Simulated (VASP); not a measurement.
Ge:

```
CELL_PARAMETERS angstrom
3.47109 0.00000 0.00000
-1.73555 3.00605 0.00000
0.00000 0.00000 9.54200
ATOMIC_POSITIONS crystal
Ge 0.00000 0.00000 0.00000
Ge 0.00000 0.00000 0.50000
Ge 0.33333 0.66667 0.00500
Ge 0.66667 0.33333 0.50500
```

```yaml
Program: VASP 6.6.1
Task: relaxation of cell and atoms
Functional: PBE
Potentials_or_basis: VASP PAW PBE potentials, release 64 (Ge_d)
Cutoff: 600 eV
k_mesh: 6 × 6 × 2
Occupations: gaussian, width 0.1 eV
Spin: no spin polarisation
```

At the start: pressure 50.8 GPa; volume 24.89 Å³/atom.

How do energy, volume and symmetry change on relaxing?

Over 32 steps the energy falls by 1976.1 meV/atom and the volume is 20.44 Å³/atom (-17.9 %); space group P6_3/mmc (No. 194, to 0.1 Å) before and after.

Step by step:
| step | energy change (eV) | largest force (eV/Å) | pressure (GPa) | volume (Å³) |
| --- | --- | --- | --- | --- |
| 1 | 0.0000 | 0.4257 | 50.83 | 99.56 |
| 2 | -1.3830 | 0.0253 | -8.05 | 245.76 |
| 3 | -6.1336 | 0.1738 | -3.83 | 152.93 |
| 4 | -6.3115 | 0.1641 | -2.59 | 147.00 |
| 5 | -6.3961 | 0.1485 | 1.05 | 137.08 |
| 6 | -6.4078 | 0.1506 | -0.18 | 139.94 |
| 7 | -6.4078 | 0.1511 | 0.09 | 139.07 |
| 8 | -6.4122 | 0.1790 | 0.10 | 138.75 |
| 9 | -6.4296 | 0.2605 | 0.17 | 137.79 |
| 10 | -6.4800 | 0.3973 | 0.26 | 135.89 |
| 11 | -6.6200 | 0.5213 | 0.47 | 132.08 |
| 12 | -6.8769 | 0.2883 | -0.74 | 124.51 |
| 13 | -7.0028 | 0.4474 | -4.73 | 109.47 |
| 14 | -7.0039 | 0.4487 | -4.68 | 109.37 |
| 15 | -7.0074 | 0.4580 | -4.79 | 109.08 |
| 16 | -7.0142 | 0.4742 | -4.84 | 108.49 |
| 17 | -7.0276 | 0.5042 | -5.00 | 107.31 |
| 18 | -7.0550 | 0.5093 | -5.26 | 104.96 |
| 19 | -7.1541 | 0.3231 | -5.98 | 100.33 |
| 20 | -7.6680 | 0.2008 | -5.09 | 91.29 |
| 21 | -6.8902 | 0.6044 | 12.53 | 74.07 |
| 22 | -7.8002 | 0.1790 | -2.74 | 86.82 |
| 23 | -7.8170 | 0.0839 | -1.25 | 84.38 |
| 24 | -7.8187 | 0.1047 | -1.54 | 84.86 |
| 25 | -7.8332 | 0.0707 | -1.12 | 83.75 |
| 26 | -7.8411 | 0.0120 | 0.10 | 82.13 |
| 27 | -7.8616 | 0.0024 | 0.15 | 81.92 |
| 28 | -7.8995 | 0.0368 | 0.25 | 81.29 |
| 29 | -7.9034 | 0.0581 | 0.35 | 80.98 |
| 30 | -7.9034 | 0.0546 | 0.33 | 81.01 |
| 31 | -7.9040 | 0.0480 | 0.22 | 81.20 |
| 32 | -7.9044 | 0.0312 | -0.24 | 81.76 |

Final structure:
```yaml
crystal:
  lattice:
    - [3.86705, 0.00000, 0.00000]
    - [-1.93352, 3.34896, 0.00000]
    - [0.00000, 0.00000, 6.31322]
  atoms:
    - { symbol: Ge, position: [0.00000, 0.00000, 0.87602] }
    - { symbol: Ge, position: [0.00000, 0.00000, 0.37602] }
    - { symbol: Ge, position: [0.33333, 0.66667, 0.12898] }
    - { symbol: Ge, position: [0.66667, 0.33333, 0.62898] }
```

Caveat: the volume moved by over 15 % at a fixed basis, so the end points are rough.

Run time: a run of the PBE cell relaxation behind this (4 atoms in its input) took 20 min (wall time) on one MPI rank of Intel Xeon Platinum 8124M (Skylake/Cascade Lake). Launch command: `mpirun -np 1 vasp_std > vasp.out`. The host was shared with other jobs, which can slow a run.
